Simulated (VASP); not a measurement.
# InP (F-43m) in VASP: single point with PBE

Aim: the single point of InP with PBE.

Program: VASP 6.6.1. These are calculated values, not measurements. Logs are shortened: lines on timing, memory, paths and dates and some standing lists are left out, and cuts for length are marked.

### 1 The cell of the first run

Symmetry: F-43m, No. 216, cubic system. The conventional cell has a = 5.960 Å, b = 5.960 Å, c = 5.960 Å, α = 90.00°, β = 90.00°, γ = 90.00°. Within 3.4 Å of In (site symmetry -43m) lie 4 P at 2.58 Å. P (site symmetry -43m) has 4 In at 2.58 Å within 3.4 Å.

### 2 Single point, PBE

Contents of INCAR:

```
SYSTEM = InP
ALGO     = Normal         ! electronic algorithm
EDIFF    = 1E-6           ! SCF threshold, eV
ENCUT    = 500            ! plane-wave cutoff, eV
GGA      = PE             ! functional
GGA_COMPAT= .FALSE.      
ISIF     = 2              ! what is computed and relaxed
ISMEAR   = 0              ! smearing method
LASPH    = .TRUE.         ! aspherical terms in the spheres
LCHARG   = .FALSE.        ! write CHGCAR
LREAL    = .FALSE.        ! projectors in reciprocal space
LWAVE    = .FALSE.        ! write WAVECAR
NBANDS   = 16             ! bands
NELM     = 120            ! most SCF steps
PREC     = Accurate       ! precision mode
SIGMA    = 0.02           ! smearing width, eV
```

Contents of KPOINTS:

```
k-points
0
G
  10 10 10
  0 0 0
```

Contents of POSCAR:

```
InP
1.0
    0.0000000000      2.9799784721      2.9799784721
    2.9799784721      0.0000000000      2.9799784721
    2.9799784721      2.9799784721      0.0000000000
In P
1 1
Direct
    0.0000000000      0.0000000000      0.0000000000
    0.2500000000      0.2500000000      0.2500000000
```

Potentials or basis: VASP PAW PBE potentials, release 64 (In_d, P).

On the command line:

```console
$ cat potpaw_PBE.64/In_d/POTCAR potpaw_PBE.64/P/POTCAR > POTCAR
$ mpirun -np 1 vasp_std > vasp.out
```

OUTCAR:

```text
SYSTEM = InP
   EDIFF = 1E-6
   ENCUT = 500
   GGA = PE
   ISIF = 2
   ISMEAR = 0
   LASPH = .TRUE.
   LREAL = .FALSE.
   NELM = 120
   PREC = Accurate

 ion  position               nearest neighbor table
   1  0.000  0.000  0.000-   2 2.58   2 2.58   2 2.58   2 2.58
   2  0.250  0.250  0.250-   1 2.58   1 2.58   1 2.58   1 2.58

  LATTYP: Found a face centered cubic cell.
 ALAT       =     5.9599569442

  Lattice vectors:

 A1 = (   0.0000000000,   2.9799784721,   2.9799784721)
 A2 = (   2.9799784721,   0.0000000000,   2.9799784721)
 A3 = (   2.9799784721,   2.9799784721,   0.0000000000)

Analysis of symmetry for initial positions (statically):
=====================================================================
 Subroutine PRICEL returns:
 Original cell was already a primitive cell.

 Routine SETGRP: Setting up the symmetry group for a
 face centered cubic supercell.

 Subroutine GETGRP returns: Found 24 space group operations
 (whereof 24 operations were pure point group operations)
 out of a pool of 48 trial point group operations.

The static configuration has the point symmetry T_d .

Analysis of symmetry for dynamics (positions and initial velocities):
=====================================================================
 Subroutine PRICEL returns:
 Original cell was already a primitive cell.

 Routine SETGRP: Setting up the symmetry group for a
 face centered cubic supercell.

 Subroutine GETGRP returns: Found 24 space group operations
 (whereof 24 operations were pure point group operations)
 out of a pool of 48 trial point group operations.

The dynamic configuration has the point symmetry T_d .

 Subroutine INISYM returns: Found 24 space group operations
 (whereof 24 operations are pure point group operations),
 and found     1 'primitive' translations

----------------------------------------------------------------------------------------

                                     Primitive cell

  volume of cell :      52.9260

  direct lattice vectors                    reciprocal lattice vectors
     0.000000000  2.979978472  2.979978472    -0.167786447  0.167786447  0.167786447
     2.979978472  0.000000000  2.979978472     0.167786447 -0.167786447  0.167786447
     2.979978472  2.979978472  0.000000000     0.167786447  0.167786447 -0.167786447

  length of vectors
     4.214325971  4.214325971  4.214325971     0.290614651  0.290614651  0.290614651

  position of ions in fractional coordinates (direct lattice)
     0.000000000  0.000000000  0.000000000
     0.250000000  0.250000000  0.250000000

[... 77 lines left out ...]
   LREAL  =      F    real-space projection
   EDIFFG = 0.1E-04   stopping-criterion for IOM
   NSW    =      0    number of steps for IOM
   IBRION =     -1    ionic relax: 0-MD 1-quasi-New 2-CG
   NFREE  =      0    steps in history (QN), initial steepest desc. (CG)
   ISIF   =      2    stress and relaxation
   ISYM   =      2    0-nonsym 1-usesym 2-fastsym
   POTIM  = 0.5000    time-step for ionic-motion
   TEBEG  =    0.0;   TEEND  =   0.0 temperature during run
   PSTRESS=    0.0 pullay stress
   NELECT =      18.0000    total number of electrons
   NUPDOWN=      -1.0000    fix difference up-down
   EMIN   =  10.00;   EMAX   =-10.00  energy-range for DOS
   EFERMI =   0.00;   METHOD = LEGACY
   ISMEAR =     0;   SIGMA  =   0.02  broadening in eV -4-tet -1-fermi 0-gaus
   EFERMI_NEDOS =   21; number of points for ismear=-14 and -15
   IALGO  =     38    algorithm
   IMIX   =      4    mixing-type and parameters
     AMIX     =   0.40;   BMIX     =  1.00
     AMIX_MAG =   1.60;   BMIX_MAG =  1.00
  volume/ion in A,a.u.               =      26.46       178.58
  Fermi-wavevector in a.u.,A,eV,Ry     =   1.142727  2.159441 17.766832  1.305825
  Thomas-Fermi vector in A             =   2.279424
   LORBIT       =      0    0 simple, 1 ext, 2 COOP (PROOUT), +10 PAW based schemes
   GGA     = PE    functional components
   LHFCALC =     F    Hartree Fock is set to
   AEXX    =    0.0000 exact exchange contribution
   IVDW    =     0    specifies the selected vdW correction
   LEPSILON=     F    determine dielectric tensor
   LRPA    =     F    only Hartree local field effects (RPA)
 non-spin polarized calculation
 Gauss-broadening in eV      SIGMA  =   0.02
  energy-cutoff  :      500.00
  volume of cell :       52.93
 maximum number of plane-waves:      1363
   NGX = 15   NGY = 15   NGZ = 15

 number of electron      18.0000005 magnetization

 Free energy of the ion-electron system (eV)
  ---------------------------------------------------
  ext. energy  EPLUGINS =         0.00000000
  ---------------------------------------------------
  free energy    TOTEN  =        -8.40804463 eV

  energy without entropy =       -8.40804463  energy(sigma->0) =       -8.40804463

 E-fermi :   4.8019     XC(G=0):  -9.0626

 val. band max:        4.6535333024   @ k =   0.0000   0.0000   0.0000
 cond. band min:       5.0915819348   @ k =   0.0000   0.0000   0.0000
 fundamental gap:      0.4380486324
 Fermi energy:         4.8018915211

 k-point     1 :       0.0000    0.0000    0.0000
  band No.  band energies     occupation
      1      -9.4405      2.00000
      2      -9.4405      2.00000
      3      -9.4405      2.00000
      4      -9.3120      2.00000
      5      -9.3120      2.00000
      6      -6.5316      2.00000
[... 433 lines left out ...]
      3      -9.3734      2.00000
      4      -9.3402      2.00000
      5      -9.2896      2.00000
      6      -4.9989      2.00000
[... 8 lines left out ...]
     15      15.1832      0.00000
     16      17.0886      0.00000

 [... further k-points ...]

------------------------ aborting loop because EDIFF is reached ----------------------------------------

  FORCE on cell =-STRESS in cart. coord.  units (eV):
  Direction    XX          YY          ZZ          XY          YZ          ZX
  --------------------------------------------------------------------------------------
  -------------------------------------------------------------------------------------
  Total       -0.0206716     -0.0206716     -0.0206716     -0.0000000     -0.0000000     -0.0000000
  in kB       -0.6257721     -0.6257721     -0.6257721     -0.0000000     -0.0000000     -0.0000000
  external PRESSURE =      -0.6257721 kB  Pullay stress =       0.0000000 kB

 VOLUME and BASIS-vectors are now :
 -----------------------------------------------------------------------------
  energy-cutoff  :      500.00
  volume of cell :       52.93
      direct lattice vectors                 reciprocal lattice vectors
     0.000000000  2.979978472  2.979978472    -0.167786447  0.167786447  0.167786447
     2.979978472  0.000000000  2.979978472     0.167786447 -0.167786447  0.167786447
     2.979978472  2.979978472  0.000000000     0.167786447  0.167786447 -0.167786447

 POSITION                                       TOTAL-FORCE (eV/Angst)
 -----------------------------------------------------------------------------------
      0.00000      0.00000      0.00000        -0.000000     -0.000000     -0.000000
      1.48999      1.48999      1.48999         0.000000      0.000000      0.000000
 -----------------------------------------------------------------------------------
    total drift:                               -0.000000     -0.000000     -0.000000

  FREE ENERGIE OF THE ION-ELECTRON SYSTEM (eV)
  ---------------------------------------------------
  free  energy   TOTEN  =        -8.4080446300 eV

  energy  without entropy=       -8.4080446300  energy(sigma->0) =       -8.40804463
```

OSZICAR:

```text
N       E                     dE             d eps       ncg     rms          rms(c)
DAV:   1     0.111694321197E+03    0.11169E+03   -0.80997E+03  1512   0.119E+03
DAV:   2    -0.915879176177E+00   -0.11261E+03   -0.10807E+03  1680   0.300E+02
DAV:   3    -0.859247160106E+01   -0.76766E+01   -0.76398E+01  1904   0.753E+01
DAV:   4    -0.879942676280E+01   -0.20696E+00   -0.20688E+00  1960   0.135E+01
DAV:   5    -0.880860648987E+01   -0.91797E-02   -0.91795E-02  2200   0.245E+00    0.526E+00
DAV:   6    -0.843051846256E+01    0.37809E+00   -0.61773E-01  2400   0.122E+01    0.316E+00
DAV:   7    -0.840655249185E+01    0.23966E-01   -0.14714E-01  2160   0.288E+00    0.121E+00
DAV:   8    -0.840717399097E+01   -0.62150E-03   -0.13826E-02  1856   0.136E+00    0.271E-01
DAV:   9    -0.840782113655E+01   -0.64715E-03   -0.12942E-03  1920   0.397E-01    0.144E-01
DAV:  10    -0.840796651563E+01   -0.14538E-03   -0.21676E-04  2272   0.167E-01    0.938E-02
DAV:  11    -0.840804499973E+01   -0.78484E-04   -0.11378E-04  1784   0.859E-02    0.387E-02
DAV:  12    -0.840804463002E+01    0.36971E-06   -0.71884E-06  1864   0.279E-02
   1 F= -.84080446E+01 E0= -.84080446E+01  d E =-.428837E-28
```

stdout:

```text
POSCAR found type information on POSCAR InP
 POSCAR found :  2 types and       2 ions
 scaLAPACK will be used
 LDA part: xc-table for (Slater+PW92), standard interpolation
 POSCAR, INCAR and KPOINTS ok, starting setup
 FFT: planning ... GRIDC
 FFT: planning ... GRID_SOFT
 FFT: planning ... GRID
 WAVECAR not read
 entering main loop
```

Run time: 26 s. Hardware: 1 thread of Intel Xeon 8259CL, shared host; peak memory 0.19 GiB.

What came out:

```
Free energy            : -8.4080 eV
Pressure               : -0.1 GPa
Band gap on the k mesh : 0.44 eV
```

Levels at points of the mesh, in eV from the valence-band top:
| k point | band 6 | band 7 | band 8 | band 9 | band 10 | band 11 | band 12 | band 13 |
| --- | --- | --- | --- | --- | --- | --- | --- | --- |
| (0.00, 0.00, 0.00) | -11.19 | 0.00 | 0.00 | 0.00 | 0.44 | 4.09 | 4.09 | 4.09 |
| (0.50, 0.00, 0.00) | -9.62 | -5.47 | -0.90 | -0.90 | 1.38 | 4.80 | 4.80 | 6.99 |
| (0.50, 0.50, 0.00) | -9.02 | -5.54 | -2.16 | -2.16 | 1.85 | 2.26 | 8.91 | 9.26 |

Caveat: semilocal functionals underestimate gaps, and a narrow one can read as zero; spin-orbit coupling is left out, which moves the levels of the heavy elements.
